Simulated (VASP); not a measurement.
Sc4Al:

```
Sc Al
1.0
    -3.28201    3.28201    2.07573
     3.28201   -3.28201    2.07573
     3.28201    3.28201   -2.07573
Sc Al
4 1
Direct
  0.80000 0.40000 0.20000
  0.40000 0.20000 0.60000
  0.60000 0.80000 0.40000
  0.20000 0.60000 0.80000
  0.00000 0.00000 0.00000
```

```yaml
Program: VASP 6.6.1
Task: relaxation of cell and atoms
Functional: PBE
Potentials_or_basis: VASP PAW PBE potentials, release 64 (Sc_sv, Al)
Cutoff: 600 eV
k_mesh: 6 × 6 × 6
Occupations: gaussian, width 0.1 eV
Spin: no spin polarisation
```

At the start: pressure 19.7 GPa; volume 17.89 Å³/atom.

**Question.** Where does the relaxation end?

**Answer.** Over 9 steps the energy falls by 242.2 meV/atom and the volume is 22.31 Å³/atom (+24.7 %); space group I4/m (No. 87, to 0.1 Å) before and after.

The path:
```tsv
step	energy change (eV)	largest force (eV/Å)	pressure (GPa)	volume (Å³)
1	0.0000	0.5547	19.74	89.44
2	-1.0748	0.1148	-4.14	121.11
3	-1.2000	0.1516	0.04	111.79
4	-1.1999	0.1464	-0.22	112.27
5	-1.2038	0.1177	-0.20	112.20
6	-1.2095	0.0631	-0.14	112.04
7	-1.2028	0.1734	-0.02	111.71
8	-1.2101	0.0627	-0.12	111.97
9	-1.2112	0.0396	0.13	111.53
```

Final structure:
```xyz
5
Lattice="-3.5409 3.5409 2.2238 3.5409 -3.5409 2.2238 3.5409 3.5409 -2.2238" Properties=species:S:1:pos:R:3 pbc="T T T"
Sc   -0.7575    2.1153    2.2238
Sc    1.4256    2.7834    0.0000
Sc    2.1153    0.7575    2.2238
Sc    4.2984    1.4256    0.0000
Al    3.5409    3.5409   -2.2238
```

Caveat: the volume moved by over 15 % at a fixed basis, so the end points are rough.

The PBE cell relaxation behind this (5 atoms in its input) took 10 min (wall time) on one MPI rank of Intel Xeon 6975P-C (Granite Rapids). Launch command: `mpirun -np 1 vasp_std > vasp.out`. The host was shared with other jobs, which can slow a run.
